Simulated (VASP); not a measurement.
# B3Pd (P6/mmm) in VASP: notebook

Runs on B3Pd. Level: PBE. Tasks: relaxation of cell and atoms, single point.

Everything below comes from runs of VASP 6.6.1. Logs are shortened: lines on timing, memory, paths and dates and some standing lists are left out, and cuts for length are marked.

**1. The cell of the first run**

It takes space group P6/mmm (No. 191, hexagonal). The conventional cell has a = 3.706 Å, b = 3.706 Å, c = 4.160 Å, α = 90.00°, β = 90.00°, γ = 120.00°. B (site symmetry 6/mmm) has 2 Pd at 2.08 Å within 2.8 Å. Within 2.8 Å of B (site symmetry -6m2) lie 3 B at 2.14 Å and 3 Pd at 2.14 Å. Pd (site symmetry 6/mmm) has 8 B at 2.08 to 2.14 Å within 2.8 Å.

**2. Relaxation of cell and atoms, PBE**

INCAR

```
SYSTEM = B3Pd
PREC     = Accurate       ! precision mode
ENCUT    = 500            ! plane-wave cutoff, eV
EDIFF    = 1E-7           ! SCF threshold, eV
ISMEAR   = 0              ! smearing method
SIGMA    = 0.1            ! smearing width, eV
LREAL    = .False.        ! projectors in reciprocal space
LASPH    = .True.         ! aspherical terms in the spheres
NELM     = 120            ! most SCF steps
ALGO     = Normal         ! electronic algorithm
ISIF     = 3              ! what is computed and relaxed
LWAVE    = .False.        ! write WAVECAR
LCHARG   = .False.        ! write CHGCAR
GGA      = PE             ! functional
IBRION   = 2              ! ionic algorithm
NSW      = 100            ! ionic steps
EDIFFG   = -0.01          ! ionic threshold
GGA_COMPAT= .False.      
NELMIN   = 4
```

KPOINTS

```
Automatic mesh
0
Gamma
  12 12 12
  0 0 0
```

POSCAR

```
B3Pd
1.0
    3.7061887115      0.0000000000      0.0000000000
   -1.8530943558      3.2096535754      0.0000000000
    0.0000000000      0.0000000000      4.1604304172
B Pd
3 1
Direct
    0.0000000000      0.0000000000      0.5000000000
    0.3333333333      0.6666666667      0.0000000000
    0.6666666667      0.3333333333      0.0000000000
    0.0000000000      0.0000000000      0.0000000000
```

Potentials or basis: VASP PAW PBE potentials, release 64 (B, Pd).

Launch:

```sh
$ cat potpaw_PBE.64/B/POTCAR potpaw_PBE.64/Pd/POTCAR > POTCAR
$ mpirun -np 1 vasp_std > vasp.out
```

OUTCAR:

```text
SYSTEM = B3Pd
   PREC = Accurate
   ENCUT = 500
   EDIFF = 1E-7
   ISMEAR = 0
   LREAL = .False.
   LASPH = .True.
   NELM = 120
   ISIF = 3
   GGA = PE
   IBRION = 2
   NSW = 100
   EDIFFG = -0.01
   NELMIN = 4

 ion  position               nearest neighbor table
   1  0.000  0.000  0.500-   4 2.08   4 2.08
   2  0.333  0.667  0.000-   3 2.14   3 2.14   4 2.14   4 2.14   4 2.14   3 2.14
   3  0.667  0.333  0.000-   2 2.14   2 2.14   4 2.14   4 2.14   4 2.14   2 2.14
   4  0.000  0.000  0.000-   1 2.08   1 2.08   3 2.14   2 2.14   3 2.14   2 2.14   3 2.14   2 2.14

  LATTYP: Found a hexagonal cell.
 ALAT       =     3.7061887115
 C/A-ratio  =     1.1225630266

  Lattice vectors:

 A1 = (   3.7061887115,   0.0000000000,   0.0000000000)
 A2 = (  -1.8530943558,   3.2096535754,   0.0000000000)
 A3 = (   0.0000000000,   0.0000000000,   4.1604304172)

Analysis of symmetry for initial positions (statically):
=====================================================================
 Subroutine PRICEL returns:
 Original cell was already a primitive cell.

 Routine SETGRP: Setting up the symmetry group for a
 hexagonal supercell.

 Subroutine GETGRP returns: Found 24 space group operations
 (whereof 24 operations were pure point group operations)
 out of a pool of 24 trial point group operations.

The static configuration has the point symmetry D_6h.

Analysis of symmetry for dynamics (positions and initial velocities):
=====================================================================
 Subroutine PRICEL returns:
 Original cell was already a primitive cell.

 Routine SETGRP: Setting up the symmetry group for a
 hexagonal supercell.

 Subroutine GETGRP returns: Found 24 space group operations
 (whereof 24 operations were pure point group operations)
 out of a pool of 24 trial point group operations.

The dynamic configuration has the point symmetry D_6h.

 Subroutine INISYM returns: Found 24 space group operations
 (whereof 24 operations are pure point group operations),
 and found     1 'primitive' translations

----------------------------------------------------------------------------------------

                                     Primitive cell

  volume of cell :      49.4907

  direct lattice vectors                    reciprocal lattice vectors
     3.706188711  0.000000000  0.000000000     0.269818964  0.155780052  0.000000000
    -1.853094356  3.209653575  0.000000000     0.000000000  0.311560103  0.000000000
     0.000000000  0.000000000  4.160430417     0.000000000  0.000000000  0.240359746

  length of vectors
     3.706188711  3.706188712  4.160430417     0.311560103  0.311560103  0.240359746

  position of ions in fractional coordinates (direct lattice)
     0.000000000  0.000000000  0.500000000
     0.333333333  0.666666667  0.000000000
     0.666666667  0.333333333  0.000000000
     0.000000000  0.000000000  0.000000000

  ion indices of the primitive-cell ions
   primitive index   ion index
                 1           1
                 2           2
                 3           3
                 4           4

----------------------------------------------------------------------------------------

 KPOINTS: Automatic mesh

Automatic generation of k-mesh.
 Grid dimensions read from file:
 generate k-points for:   12   12   12

 Generating k-lattice:

  Cartesian coordinates                     Fractional coordinates (reciprocal lattice)
     0.022484914  0.012981671  0.000000000     0.083333333 -0.000000000  0.000000000
     0.000000000  0.025963342  0.000000000     0.000000000  0.083333333  0.000000000
     0.000000000  0.000000000  0.020029979     0.000000000  0.000000000  0.083333333

  Length of vectors
     0.025963342  0.025963342  0.020029979

  Shift w.r.t. Gamma in fractional coordinates (k-lattice)
     0.000000000  0.000000000  0.000000000

 Subroutine IBZKPT returns following result:
 ===========================================

 Found    133 irreducible k-points:

 Following reciprocal coordinates:
            Coordinates               Weight
  0.000000  0.000000  0.000000      1.000000
  0.083333  0.000000  0.000000      6.000000
  0.166667  0.000000  0.000000      6.000000
  0.250000 -0.000000  0.000000      6.000000
  0.333333  0.000000  0.000000      6.000000
  0.416667 -0.000000  0.000000      6.000000
[... 16 lines left out ...]
  0.250000 -0.000000  0.083333     12.000000
  0.333333  0.000000  0.083333     12.000000
 [... further k-points ...]
   k-points           NKPTS =    133   k-points in BZ     NKDIM =    133   number of bands    NBANDS=     13
   number of dos      NEDOS =    301   number of ions     NIONS =      4
   total plane-waves  NPLWV =  23520
   dimension x,y,z NGX =    28 NGY =   28 NGZ =   30
   dimension x,y,z NGXF=    56 NGYF=   56 NGZF=   60
   ions per type =               3   1
   NGX,Y,Z   is equivalent  to a cutoff of  12.56, 12.56, 11.99 a.u.
   NGXF,Y,Z  is equivalent  to a cutoff of  25.12, 25.12, 23.98 a.u.
 SYSTEM =  B3Pd
   PREC   = accura    normal or accurate (medium, high low for compatibility)
   ISTART =      0    job   : 0-new  1-cont  2-samecut
   ICHARG =      2    charge: 1-file 2-atom 10-const
   ISPIN  =      1    spin polarized calculation?
   LNONCOLLINEAR =      F non collinear calculations
   LSORBIT =      F    spin-orbit coupling
   LASPH  =      T    aspherical Exc in radial PAW
   ENCUT  =  500.0 eV  36.75 Ry    6.06 a.u.   6.76  6.76  7.59*2*pi/ulx,y,z
   NELM   =    120;   NELMIN=  4; NELMDL= -5     # of ELM steps
   EDIFF  = 0.1E-06   stopping-criterion for ELM
   LREAL  =      F    real-space projection
   EDIFFG = -.1E-01   stopping-criterion for IOM
   NSW    =    100    number of steps for IOM
   IBRION =      2    ionic relax: 0-MD 1-quasi-New 2-CG
   NFREE  =      1    steps in history (QN), initial steepest desc. (CG)
   ISIF   =      3    stress and relaxation
   ISYM   =      2    0-nonsym 1-usesym 2-fastsym
   POTIM  = 0.5000    time-step for ionic-motion
   TEBEG  =    0.0;   TEEND  =   0.0 temperature during run
   PSTRESS=    0.0 pullay stress
   NELECT =      19.0000    total number of electrons
   NUPDOWN=      -1.0000    fix difference up-down
   EMIN   =  10.00;   EMAX   =-10.00  energy-range for DOS
   EFERMI =   0.00;   METHOD = LEGACY
   ISMEAR =     0;   SIGMA  =   0.10  broadening in eV -4-tet -1-fermi 0-gaus
   EFERMI_NEDOS =   21; number of points for ismear=-14 and -15
   IALGO  =     38    algorithm
   IMIX   =      4    mixing-type and parameters
     AMIX     =   0.40;   BMIX     =  1.00
     AMIX_MAG =   1.60;   BMIX_MAG =  1.00
  volume/ion in A,a.u.               =      12.37        83.49
  Fermi-wavevector in a.u.,A,eV,Ry     =   1.189829  2.248452 19.261688  1.415694
  Thomas-Fermi vector in A             =   2.325928
   LORBIT       =      0    0 simple, 1 ext, 2 COOP (PROOUT), +10 PAW based schemes
   GGA     = PE    functional components
   LHFCALC =     F    Hartree Fock is set to
   AEXX    =    0.0000 exact exchange contribution
   IVDW    =     0    specifies the selected vdW correction
   LEPSILON=     F    determine dielectric tensor
   LRPA    =     F    only Hartree local field effects (RPA)
 conjugate gradient relaxation of ions
 non-spin polarized calculation
 Gauss-broadening in eV      SIGMA  =   0.10
  energy-cutoff  :      500.00
  volume of cell :       49.49
 maximum number of plane-waves:      1272
 NGX is ok and might be reduce to    28

--------------------------------------- Ionic step        1  -------------------------------------------

 number of electron      19.0000002 magnetization

 Free energy of the ion-electron system (eV)
  ---------------------------------------------------
  ext. energy  EPLUGINS =         0.00000000
  ---------------------------------------------------
  free energy    TOTEN  =       -19.49275780 eV

  energy without entropy =      -19.48198992  energy(sigma->0) =      -19.48737386

------------------------ aborting loop because EDIFF is reached ----------------------------------------

  FORCE on cell =-STRESS in cart. coord.  units (eV):
  Direction    XX          YY          ZZ          XY          YZ          ZX
  --------------------------------------------------------------------------------------
  -------------------------------------------------------------------------------------
  Total        0.0929386      0.0929386     -0.0423692     -0.0000000      0.0000000     -0.0000000
  in kB        3.0087284      3.0087284     -1.3716297     -0.0000000      0.0000000     -0.0000000
  external PRESSURE =       1.5486090 kB  Pullay stress =       0.0000000 kB
[... 61 lines left out ...]
  energy  without entropy=      -19.4820306146  energy(sigma->0) =      -19.48741886

--------------------------------------- Ionic step        3  -------------------------------------------

 number of electron      19.0000002 magnetization

 Free energy of the ion-electron system (eV)
  ---------------------------------------------------
  ext. energy  EPLUGINS =         0.00000000
  ---------------------------------------------------
  free energy    TOTEN  =       -19.49283012 eV

  energy without entropy =      -19.48205781  energy(sigma->0) =      -19.48744396

 E-fermi :   6.2534     XC(G=0): -10.7447

 val. band max:        6.2496214908   @ k =   0.3333   0.0000   0.0000
 cond. band min:       6.2548329086   @ k =   0.3333   0.1667   0.0000
 fundamental gap:      0.0052114178
 Fermi energy:         6.2533929374

 k-point     1 :       0.0000    0.0000    0.0000
  band No.  band energies     occupation
      1      -6.5220      2.00000
      2      -2.5510      2.00000
      3      -2.0033      2.00000
      4      -2.0032      2.00000
      5       1.0819      2.00000
      6       1.0819      2.00000
      7       1.8953      2.00000
      8       6.3521      0.16282
      9       6.3521      0.16282
     10       6.3721      0.09307
     11       6.4965      0.00059
     12       8.8516      0.00000
     13       8.9480      0.00000
[... 353 lines left out ...]
 k-point    24 :       0.3333    0.0000    0.0833
  band No.  band energies     occupation
      1      -5.0551      2.00000
      2      -2.6332      2.00000
      3      -2.2463      2.00000
      4      -0.7122      2.00000
      5       0.0031      2.00000
      6       0.9474      2.00000
      7       1.6896      2.00000
      8       3.1871      2.00000
      9       3.7170      2.00000
     10       6.4736      0.00184
     11       7.2288      0.00000
     12       8.1173      0.00000
     13       8.1280      0.00000

 [... further k-points ...]

------------------------ aborting loop because EDIFF is reached ----------------------------------------

  FORCE on cell =-STRESS in cart. coord.  units (eV):
  Direction    XX          YY          ZZ          XY          YZ          ZX
  --------------------------------------------------------------------------------------
  -------------------------------------------------------------------------------------
  Total       -0.0054009     -0.0054009     -0.0331991      0.0000000      0.0000000      0.0000000
  in kB       -0.1746533     -0.1746533     -1.0735855      0.0000000      0.0000000      0.0000000
  external PRESSURE =      -0.4742974 kB  Pullay stress =       0.0000000 kB
[... 19 lines left out ...]
  FREE ENERGIE OF THE ION-ELECTRON SYSTEM (eV)
  ---------------------------------------------------
  free  energy   TOTEN  =       -19.4928301242 eV

  energy  without entropy=      -19.4820578053  energy(sigma->0) =      -19.48744396

 reached required accuracy - stopping structural energy minimisation
```

Wall time 1.9 min (1 thread of Intel Xeon 8481C, shared host); peak memory 0.23 GiB.

What came out:

| Item | Value |
| --- | --- |
| Free energy | -19.4928 eV |
| Relaxed volume | 12.39 Å³/atom |
| Relaxed cell | a = 3.709 Å, b = 3.709 Å, c = 4.159 Å, α = 90.00°, β = 90.00°, γ = 120.00° |
| Space group after relaxing (to 0.1 Å) | P6/mmm (No. 191) |
| Energy gained by relaxing | 0.0 meV/atom |
| Ionic steps | 3 |
| Pressure after relaxing | 0.0 GPa |
| Band gap on the k mesh | zero (an odd number of electrons rules out a gap without spin polarisation) |

Final structure:
```
B Pd
1.0
     3.70883    0.00000    0.00000
    -1.85441    3.21194    0.00000
     0.00000    0.00000    4.15908
B Pd
3 1
Direct
  0.00000 0.00000 0.50000
  0.33333 0.66667 0.00000
  0.66667 0.33333 0.00000
  0.00000 0.00000 0.00000
```

Caveat: an odd number of electrons without spin polarisation forces a metal; a magnetic or distorted state may lie lower.

**3. Single point, PBE**

INCAR

```
PREC     = Accurate       # precision mode
ENCUT    = 500            # plane-wave cutoff, eV
EDIFF    = 1E-6           # SCF threshold, eV
ISMEAR   = 0              # smearing method
SIGMA    = 0.1            # smearing width, eV
LREAL    = F              # projectors in reciprocal space
LASPH    = T              # aspherical terms in the spheres
NELM     = 120            # most SCF steps
ALGO     = Normal         # electronic algorithm
ISIF     = 2              # what is computed and relaxed
LWAVE    = F              # write WAVECAR
LCHARG   = F              # write CHGCAR
GGA      = PE             # functional
NBANDS   = 18             # bands
GGA_COMPAT= F
```

KPOINTS

```
Automatic mesh
0
Gamma
  6 6 6
```

Changes to POSCAR since step 2:

```diff
@@ -3,3 +3,3 @@
     3.7061887115      0.0000000000      0.0000000000
-   -1.8530943558      3.2096535754      0.0000000000
+   -1.8530943557      3.2096535754      0.0000000000
     0.0000000000      0.0000000000      4.1604304172
```

Potentials or basis: VASP PAW PBE potentials, release 64 (B, Pd).

Launch:

```sh
$ cat potpaw_PBE.64/B/POTCAR potpaw_PBE.64/Pd/POTCAR > POTCAR
$ mpirun -np 1 vasp_std > vasp.out
```

It took 21 s on 1 thread of Intel Xeon (Emerald Rapids), shared host; peak memory 0.17 GiB.

It converged, with:

| Quantity | Value |
| --- | --- |
| Free energy | -19.4921 eV |
| Pressure | 0.0 GPa |
| Band gap on the k mesh | zero (an odd number of electrons rules out a gap without spin polarisation) |

Levels at points of the mesh, in eV from the Fermi level:
```csv
k point,band 5,band 6,band 7,band 8,band 9,band 10,band 11,band 12,band 13,band 14
"(0.00, 0.00, 0.00)",-5.14,-5.14,-4.34,0.13,0.13,0.17,0.26,2.63,2.75,2.75
"(0.50, 0.00, 0.00)",-5.92,-5.75,-5.27,-4.48,-1.46,-0.18,1.11,1.36,1.68,2.24
"(0.00, 0.00, 0.50)",-7.03,-5.54,-5.54,0.14,0.41,2.11,2.11,2.85,2.85,2.88
"(0.50, 0.00, 0.50)",-6.25,-5.91,-5.75,-5.34,-4.13,-0.77,0.79,2.22,2.70,3.85
```

Caveat: an odd number of electrons without spin polarisation forces a metal; a magnetic or distorted state may lie lower.

**4. Single point, PBE**

INCAR

```
ALGO     = Normal         # electronic algorithm
EDIFF    = 1E-6           # SCF threshold, eV
ENCUT    = 500            # plane-wave cutoff, eV
GGA      = PE             # functional
GGA_COMPAT= False        
ISIF     = 2              # what is computed and relaxed
ISMEAR   = 0              # smearing method
LASPH    = True           # aspherical terms in the spheres
LCHARG   = False          # write CHGCAR
LREAL    = False          # projectors in reciprocal space
LWAVE    = False          # write WAVECAR
NBANDS   = 18             # bands
NELM     = 120            # most SCF steps
PREC     = Accurate       # precision mode
SIGMA    = 0.1            # smearing width, eV
```

KPOINTS

```
k-points
0
Gamma
  12 12 12
```

POSCAR

```
B3Pd
1.0
    3.7090317288      0.0000000000      0.0000000000
   -1.8545158644      3.2121157006      0.0000000000
    0.0000000000      0.0000000000      4.1574830288
B Pd
3 1
Direct
    0.0000000000      0.0000000000      0.5000000000
    0.3333333333      0.6666666667      0.0000000000
    0.6666666667      0.3333333333      0.0000000000
    0.0000000000      0.0000000000      0.0000000000
```

Launch:

```sh
$ cat potpaw_PBE.64/B/POTCAR potpaw_PBE.64/Pd/POTCAR > POTCAR
$ mpirun -np 1 vasp_std > vasp.out
```

Wall time 52 s (1 thread of Intel Xeon (Emerald Rapids), shared host); peak memory 0.24 GiB.

The run converged. Its results:

* Free energy: -19.4928 eV
* Pressure: 0.0 GPa
* Band gap on the k mesh: zero (an odd number of electrons rules out a gap without spin polarisation)

Levels at points of the mesh, in eV from the Fermi level:
```
           k point  band 7  band 8  band 9  band 10  band 11  band 12
(0.00, 0.00, 0.00)   -4.36    0.09    0.09     0.12     0.25     2.60
(0.50, 0.00, 0.00)   -5.30   -4.52   -1.48    -0.19     1.07     1.32
(0.00, 0.00, 0.50)   -5.58    0.12    0.35     2.06     2.06     2.79
(0.50, 0.00, 0.50)   -5.78   -5.38   -4.17    -0.80     0.75     2.20
```

Caveat: an odd number of electrons without spin polarisation forces a metal; a magnetic or distorted state may lie lower.

**5. Summary**

```csv
task,cell,k mesh,gap on the mesh (eV),pressure (GPa)
relaxation of cell and atoms,"relaxed from a = 3.706, b = 3.706, c = 4.160 Å, angles 90.0, 90.0, 120.0°, 4 atoms",12 × 12 × 12,none,0.0
single point,"a = 3.706, b = 3.706, c = 4.160 Å, angles 90.0, 90.0, 120.0°, 4 atoms",6 × 6 × 6,none,0.0
single point,"a = 3.709, b = 3.709, c = 4.157 Å, angles 90.0, 90.0, 120.0°, 4 atoms",12 × 12 × 12,none,0.0
```

Alike in all rows: level PBE; potentials or basis VASP PAW PBE potentials, release 64 (B, Pd); no spin polarisation; cutoff (eV) 500; smearing gaussian 0.1 eV.

Caveats: an odd number of electrons without spin polarisation forces a metal; a magnetic or distorted state may lie lower.

Total energies depend on the potentials used, so only differences within one code and one set of settings carry meaning.

The gap in the log of VASP goes by the Fermi energy; the results here count the filled bands.